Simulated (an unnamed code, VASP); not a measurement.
**Te in VASP and in the unnamed code**

```
CELL_PARAMETERS angstrom
4.42808 0.00000 0.00000
-2.21404 3.83483 0.00000
0.00000 0.00000 5.88523
ATOMIC_POSITIONS crystal
Te 0.74500 0.00000 0.33333
Te 0.00000 0.74500 0.66667
Te 0.25500 0.25500 0.00000
```

Change from the starting cell: volume scaled by 0.98, crystal datasets.

Alike in both runs: task electric field gradients; functional PBE; k mesh 9 × 9 × 6; occupations fermi-dirac, width 0.08 eV; no spin polarisation.

```csv
,VASP,unnamed code
version,VASP 6.6.1,unnamed code
potentials or method,"VASP PAW PBE potentials, release 64 (Te), cutoff 520 eV","all-electron PAW with datasets made for the crystal, scalar-relativistic"
```

|  | VASP | unnamed code | unnamed code less VASP |
| --- | --- | --- | --- |
| pressure (GPa) | 4.4 | 4.3 | -0.04 |
| traceless stress, the component that is largest in VASP (GPa) | 1.19 | 1.14 | -0.051 |
| rms of the force components (eV/Å) | 0.454 | 0.439 | -0.0150 |
| size of Vzz on the site where it differs most (V/Å²) | 556.2 | 581.8 | +25.68 |

Atom by atom the forces differ by 0.015 eV/Å (rms over components). The unnamed code ran all-electron here, and VASP with PAW potentials.

Spin-orbit coupling is off throughout.

Run times:

- unnamed code: 9.1 s of wall time on 1 thread of an Intel Xeon 6975P-C (Granite Rapids), started by `dft run input.yaml --threads 1 --pin off --max-ram 4096MiB --backend cpu --events-out ev --progress --plain --runs-dir out`.

Each time is that of a single run on a host shared with other jobs, which can slow it. A run may also have computed things that aren't shown. The unnamed code was a development build. These times show the scale of the cost.
